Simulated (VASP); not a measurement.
# Si2B in VASP: single point with PBE+D3(BJ)

Aim: the single point of Si2B with PBE+D3(BJ).

All numbers are computed with VASP 6.6.1; they aren't measurements. Logs are shortened: lines on timing, memory, paths and dates and some standing lists are left out, and cuts for length are marked.

### Step 1. The cell of the first run

The cell holds a sheet with vacuum, 6 atoms: a = 3.170 Å, b = 3.170 Å, c = 37.882 Å, α = 90.00°, β = 90.00°, γ = 120.00°.

### Step 2. Single point, PBE+D3(BJ)

Input file INCAR:

```
SYSTEM = Si2B
PREC     = Accurate       ! precision mode
ENCUT    = 420            ! plane-wave cutoff, eV
EDIFF    = 1E-6           ! SCF threshold, eV
ISMEAR   = 0              ! smearing method
SIGMA    = 0.1            ! smearing width, eV
LREAL    = .False.        ! projectors in reciprocal space
LASPH    = .True.         ! aspherical terms in the spheres
NELM     = 120            ! most SCF steps
ALGO     = Normal         ! electronic algorithm
ISIF     = 2              ! what is computed and relaxed
LWAVE    = .False.        ! write WAVECAR
LCHARG   = .False.        ! write CHGCAR
LDIPOL   = .True.       
IDIPOL   = 3            
DIPOL    = 0.5 0.5 0.290
GGA      = PE             ! functional
IVDW     = 12             ! dispersion correction
NBANDS   = 20             ! bands
GGA_COMPAT= .False.      
NELMDL   = -8
```

Input file KPOINTS:

```
regular mesh
0
Gamma
  15 15 1
  0 0 0
```

Input file POSCAR:

```
Si2B
1.0
    3.1702650927     -0.0000000036      0.0000000000
   -1.5851325432      2.7455301088      0.0000000000
    0.0000000000      0.0000000000     37.8816948800
Si B
4 2
Direct
    0.3333333333      0.6666666667      0.2043440543
    0.6666666667      0.3333333333      0.2589714931
    0.6666666667      0.3333333333      0.3217839370
    0.0000000000      0.0000000000      0.3764113757
    0.0000000000      0.0000000000      0.2358651151
    0.3333333333      0.6666666667      0.3448903149
```

Potentials or basis: VASP PAW PBE potentials, release 64 (Si, B).

The run is started by

```bash
$ cat potpaw_PBE.64/Si/POTCAR potpaw_PBE.64/B/POTCAR > POTCAR
$ mpirun -np 1 vasp_std > vasp.out
```

OUTCAR:

```text
SYSTEM = Si2B
   PREC = Accurate
   ENCUT = 420
   EDIFF = 1E-6
   ISMEAR = 0
   LREAL = .False.
   LASPH = .True.
   NELM = 120
   ISIF = 2
   GGA = PE
   IVDW = 12
   NELMDL = -8
 IVDW          = 12

 ion  position               nearest neighbor table
   1  0.333  0.667  0.204-   5 2.19   5 2.19   5 2.19   2 2.76   2 2.76   2 2.76
   2  0.667  0.333  0.259-   5 2.03   5 2.03   5 2.03   3 2.38   1 2.76   1 2.76   1 2.76
   3  0.667  0.333  0.322-   6 2.03   6 2.03   6 2.03   2 2.38   4 2.76   4 2.76   4 2.76
   4  0.000  0.000  0.376-   6 2.19   6 2.19   6 2.19   3 2.76   3 2.76   3 2.76
   5  0.000  0.000  0.236-   2 2.03   2 2.03   2 2.03   1 2.19   1 2.19   1 2.19
   6  0.333  0.667  0.345-   3 2.03   3 2.03   3 2.03   4 2.19   4 2.19   4 2.19

  LATTYP: Found a hexagonal cell.
 ALAT       =     3.1702650927
 C/A-ratio  =    11.9490622305

  Lattice vectors:

 A1 = (   3.1702650927,  -0.0000000036,   0.0000000000)
 A2 = (  -1.5851325432,   2.7455301088,   0.0000000000)
 A3 = (   0.0000000000,   0.0000000000,  37.8816948800)

Analysis of symmetry for initial positions (statically):
=====================================================================
 Subroutine PRICEL returns:
 Original cell was already a primitive cell.

 Routine SETGRP: Setting up the symmetry group for a
 hexagonal supercell.

 Subroutine GETGRP returns: Found 12 space group operations
 (whereof  6 operations were pure point group operations)
 out of a pool of 24 trial point group operations.

The static configuration has the point symmetry C_3v.
 The point group associated with its full space group is D_3d.

Analysis of symmetry for dynamics (positions and initial velocities):
=====================================================================
 Subroutine PRICEL returns:
 Original cell was already a primitive cell.

 Routine SETGRP: Setting up the symmetry group for a
 hexagonal supercell.

 Subroutine GETGRP returns: Found 12 space group operations
 (whereof  6 operations were pure point group operations)
 out of a pool of 24 trial point group operations.

The dynamic configuration has the point symmetry C_3v.
 The point group associated with its full space group is D_3d.

 Subroutine INISYM returns: Found 12 space group operations
 (whereof  6 operations are pure point group operations),
 and found     1 'primitive' translations

----------------------------------------------------------------------------------------

                                     Primitive cell

  volume of cell :     329.7245

  direct lattice vectors                    reciprocal lattice vectors
     3.170265093 -0.000000004  0.000000000     0.315431035  0.182114193  0.000000000
    -1.585132543  2.745530109  0.000000000     0.000000000  0.364228386  0.000000000
     0.000000000  0.000000000 37.881694880     0.000000000  0.000000000  0.026397974

  length of vectors
     3.170265093  3.170265093 37.881694880     0.364228386  0.364228386  0.026397974

  position of ions in fractional coordinates (direct lattice)
     0.333333333  0.666666667  0.204344054
     0.666666667  0.333333333  0.258971493
     0.666666667  0.333333333  0.321783937
     0.000000000  0.000000000  0.376411376
     0.000000000  0.000000000  0.235865115
     0.333333333  0.666666667  0.344890315

  ion indices of the primitive-cell ions
   primitive index   ion index
                 1           1
                 2           2
                 3           3
                 4           4
                 5           5
                 6           6

----------------------------------------------------------------------------------------

 KPOINTS: regular mesh

Automatic generation of k-mesh.
 Grid dimensions read from file:
 generate k-points for:   15   15    1

 Generating k-lattice:

  Cartesian coordinates                     Fractional coordinates (reciprocal lattice)
     0.021028736  0.012140946  0.000000000     0.066666667  0.000000000  0.000000000
     0.000000000  0.024281892  0.000000000     0.000000000  0.066666667  0.000000000
     0.000000000  0.000000000  0.026397974     0.000000000  0.000000000  1.000000000

  Length of vectors
     0.024281892  0.024281892  0.026397974

  Shift w.r.t. Gamma in fractional coordinates (k-lattice)
     0.000000000  0.000000000  0.000000000

 Subroutine IBZKPT returns following result:
 ===========================================

 Found     27 irreducible k-points:

 Following reciprocal coordinates:
            Coordinates               Weight
  0.000000  0.000000  0.000000      1.000000
  0.066667  0.000000  0.000000      6.000000
  0.133333  0.000000  0.000000      6.000000
  0.200000  0.000000  0.000000      6.000000
  0.266667  0.000000  0.000000      6.000000
  0.333333 -0.000000  0.000000      6.000000
[... 16 lines left out ...]
  0.333333  0.200000  0.000000     12.000000
  0.400000  0.200000  0.000000      6.000000
 [... further k-points ...]
   k-points           NKPTS =     27   k-points in BZ     NKDIM =     27   number of bands    NBANDS=     20
   number of dos      NEDOS =    301   number of ions     NIONS =      6
   total plane-waves  NPLWV = 147456
   dimension x,y,z NGX =    24 NGY =   24 NGZ =  256
   dimension x,y,z NGXF=    48 NGYF=   48 NGZF=  512
   ions per type =               4   2
   NGX,Y,Z   is equivalent  to a cutoff of  12.59, 12.59, 11.23 a.u.
   NGXF,Y,Z  is equivalent  to a cutoff of  25.17, 25.17, 22.47 a.u.
 SYSTEM =  Si2B
   PREC   = accura    normal or accurate (medium, high low for compatibility)
   ISTART =      0    job   : 0-new  1-cont  2-samecut
   ICHARG =      2    charge: 1-file 2-atom 10-const
   ISPIN  =      1    spin polarized calculation?
   LNONCOLLINEAR =      F non collinear calculations
   LSORBIT =      F    spin-orbit coupling
   LASPH  =      T    aspherical Exc in radial PAW
   ENCUT  =  420.0 eV  30.87 Ry    5.56 a.u.   5.30  5.30 63.30*2*pi/ulx,y,z
   NELM   =    120;   NELMIN=  2; NELMDL= -8     # of ELM steps
   EDIFF  = 0.1E-05   stopping-criterion for ELM
   LREAL  =      F    real-space projection
   EDIFFG = 0.1E-04   stopping-criterion for IOM
   NSW    =      0    number of steps for IOM
   IBRION =     -1    ionic relax: 0-MD 1-quasi-New 2-CG
   NFREE  =      0    steps in history (QN), initial steepest desc. (CG)
   ISIF   =      2    stress and relaxation
   ISYM   =      2    0-nonsym 1-usesym 2-fastsym
   POTIM  = 0.5000    time-step for ionic-motion
   TEBEG  =    0.0;   TEEND  =   0.0 temperature during run
   PSTRESS=    0.0 pullay stress
   NELECT =      22.0000    total number of electrons
   NUPDOWN=      -1.0000    fix difference up-down
   EMIN   =  10.00;   EMAX   =-10.00  energy-range for DOS
   EFERMI =   0.00;   METHOD = LEGACY
   ISMEAR =     0;   SIGMA  =   0.10  broadening in eV -4-tet -1-fermi 0-gaus
   EFERMI_NEDOS =   21; number of points for ismear=-14 and -15
   IALGO  =     38    algorithm
   IMIX   =      4    mixing-type and parameters
     AMIX     =   0.40;   BMIX     =  1.00
     AMIX_MAG =   1.60;   BMIX_MAG =  1.00
  volume/ion in A,a.u.               =      54.95       370.85
  Fermi-wavevector in a.u.,A,eV,Ry     =   0.663996  1.254770  5.998678  0.440890
  Thomas-Fermi vector in A             =   1.737547
   LORBIT       =      0    0 simple, 1 ext, 2 COOP (PROOUT), +10 PAW based schemes
   GGA     = PE    functional components
   LHFCALC =     F    Hartree Fock is set to
   AEXX    =    0.0000 exact exchange contribution
   IVDW    =    12    specifies the selected vdW correction
   LEPSILON=     F    determine dielectric tensor
   LRPA    =     F    only Hartree local field effects (RPA)
 non-spin polarized calculation
 Gauss-broadening in eV      SIGMA  =   0.10
  energy-cutoff  :      420.00
  volume of cell :      329.72
 maximum number of plane-waves:      6499
 NGX is ok and might be reduce to    24

 dipolmoment           0.000000      0.000000     -0.000001 electrons x Angstroem

 number of electron      21.9999999 magnetization

 dipolmoment           0.000000      0.000000      0.000001 electrons x Angstroem

 Free energy of the ion-electron system (eV)
  ---------------------------------------------------
  ext. energy  EPLUGINS =         0.00000000
  ---------------------------------------------------
  free energy    TOTEN  =       -32.04340889 eV

  energy without entropy =      -32.03186197  energy(sigma->0) =      -32.03763543

 E-fermi :  -1.4269     XC(G=0):  -2.9987

 val. band max:       -1.4503098895   @ k =   0.1333   0.1333   0.0000
 cond. band min:      -1.3914203743   @ k =   0.2667   0.2667   0.0000
 fundamental gap:      0.0588895152
 Fermi energy:        -1.4269456076

 k-point     1 :       0.0000    0.0000    0.0000
  band No.  band energies     occupation
      1     -16.1971      2.00000
      2     -15.7435      2.00000
      3     -11.7123      2.00000
      4      -9.8370      2.00000
      5      -6.4090      2.00000
      6      -3.5372      2.00000
[... 12 lines left out ...]
     19       3.3276      0.00000
     20       3.7580      0.00000

 k-point     2 :       0.0667    0.0000    0.0000
  band No.  band energies     occupation
      1     -16.1183      2.00000
      2     -15.6652      2.00000
      3     -11.6329      2.00000
      4      -9.7571      2.00000
      5      -6.3424      2.00000
      6      -3.4713      2.00000
[... 12 lines left out ...]
     19       3.4161      0.00000
     20       3.8459      0.00000

 k-point     3 :       0.1333    0.0000    0.0000
  band No.  band energies     occupation
      1     -15.8822      2.00000
      2     -15.4308      2.00000
      3     -11.3957      2.00000
      4      -9.5188      2.00000
      5      -6.1475      2.00000
      6      -3.8617      2.00000
[... 12 lines left out ...]
     19       3.5344      0.00000
     20       3.6832      0.00000

 k-point     4 :       0.2000    0.0000    0.0000
  band No.  band energies     occupation
      1     -15.4898      2.00000
      2     -15.0409      2.00000
      3     -11.0058      2.00000
      4      -9.1281      2.00000
      5      -5.8645      2.00000
      6      -5.3428      2.00000
[... 12 lines left out ...]
     19       3.5841      0.00000
     20       3.9688      0.00000

 k-point     5 :       0.2667    0.0000    0.0000
  band No.  band energies     occupation
      1     -14.9429      2.00000
      2     -14.4969      2.00000
      3     -10.4776      2.00000
      4      -8.6132      2.00000
      5      -6.8941      2.00000
      6      -6.6316      2.00000
[... 12 lines left out ...]
     19       3.8720      0.00000
     20       4.2826      0.00000
[... 353 lines left out ...]
      6      -7.2814      2.00000
[... 12 lines left out ...]
     19       4.2415      0.00000
     20       4.7611      0.00000

 k-point    22 :       0.2667    0.2000    0.0000
  band No.  band energies     occupation
      1     -13.3216      2.00000
      2     -12.8790      2.00000
      3      -9.3197      2.00000
      4      -8.5603      2.00000
      5      -8.3073      2.00000
      6      -7.6406      2.00000
[... 12 lines left out ...]
     19       4.1271      0.00000
     20       4.7260      0.00000

 k-point    23 :       0.3333    0.2000    0.0000
  band No.  band energies     occupation
      1     -12.4175      2.00000
      2     -11.9659      2.00000
      3     -10.1788      2.00000
      4      -9.7407      2.00000
      5      -8.2979      2.00000
      6      -7.6746      2.00000
[... 12 lines left out ...]
     19       3.6024      0.00000
     20       4.6602      0.00000

 k-point    24 :       0.4000    0.2000    0.0000
  band No.  band energies     occupation
      1     -11.5725      2.00000
      2     -11.1221      2.00000
      3     -10.9315      2.00000
      4     -10.8951      2.00000
      5      -8.2199      2.00000
      6      -7.6900      2.00000
[... 12 lines left out ...]
     19       3.4759      0.00000
     20       5.0794      0.00000

 [... further k-points ...]

------------------------ aborting loop because EDIFF is reached ----------------------------------------

 vacuum level on the upper side and lower side of the slab       (xc-potential included)        -0.012        -0.013

 Edisp (eV)   -1.56107

 E8    (eV) :    -0.6402

  FORCE on cell =-STRESS in cart. coord.  units (eV):
  Direction    XX          YY          ZZ          XY          YZ          ZX
  --------------------------------------------------------------------------------------
  -------------------------------------------------------------------------------------
  Total       0.00735     0.00735    -0.11985     0.00000    -0.00000     0.00000
  in kB       0.03572     0.03572    -0.58234     0.00000    -0.00000     0.00000
  external pressure =       -0.17 kB  Pullay stress =        0.00 kB

 VOLUME and BASIS-vectors are now :
 -----------------------------------------------------------------------------
  energy-cutoff  :      420.00
  volume of cell :      329.72
      direct lattice vectors                 reciprocal lattice vectors
     3.170265093 -0.000000004  0.000000000     0.315431035  0.182114193  0.000000000
    -1.585132543  2.745530109  0.000000000     0.000000000  0.364228386  0.000000000
     0.000000000  0.000000000 37.881694880     0.000000000  0.000000000  0.026397974

 POSITION                                       TOTAL-FORCE (eV/Angst)
 -----------------------------------------------------------------------------------
      0.00000      1.83035      7.74090        -0.000000      0.000000      0.018459
      1.58513      0.91518      9.81028         0.000000     -0.000000     -0.015853
      1.58513      0.91518     12.18972        -0.000000      0.000000      0.015853
      0.00000      0.00000     14.25910         0.000000     -0.000000     -0.018459
      0.00000      0.00000      8.93497        -0.000000      0.000000      0.004955
      0.00000      1.83035     13.06503         0.000000      0.000000     -0.004955
 -----------------------------------------------------------------------------------
    total drift:                                0.000000      0.000000      0.000022

  FREE ENERGIE OF THE ION-ELECTRON SYSTEM (eV)
  ---------------------------------------------------
  free  energy   TOTEN  =       -33.6044758340 eV

  energy  without entropy=      -33.5929289188  energy(sigma->0) =      -33.59870238

 vacuum level on the upper side and lower side of the slab         3.131         3.130
```

Wall time 4.7 min (1 thread of AMD EPYC (Zen 4), shared host); peak memory 0.41 GiB.

What came out:

```yaml
Free_energy: -33.6045 eV
Largest_force: 0.018 eV/Å
Band_gap_on_the_k_mesh: zero (bands 11 and 12 overlap by 1.27 eV)
Dispersion_energy_per_atom: -0.260 eV
```

Forces in eV/Å, atoms in the order of the input:
```
Si   0.000  0.000  0.018
Si   0.000  0.000 -0.016
Si   0.000  0.000  0.016
Si   0.000  0.000 -0.018
B    0.000  0.000  0.005
B    0.000  0.000 -0.005
```

The gap in the log of VASP goes by the Fermi energy; the results here count the filled bands.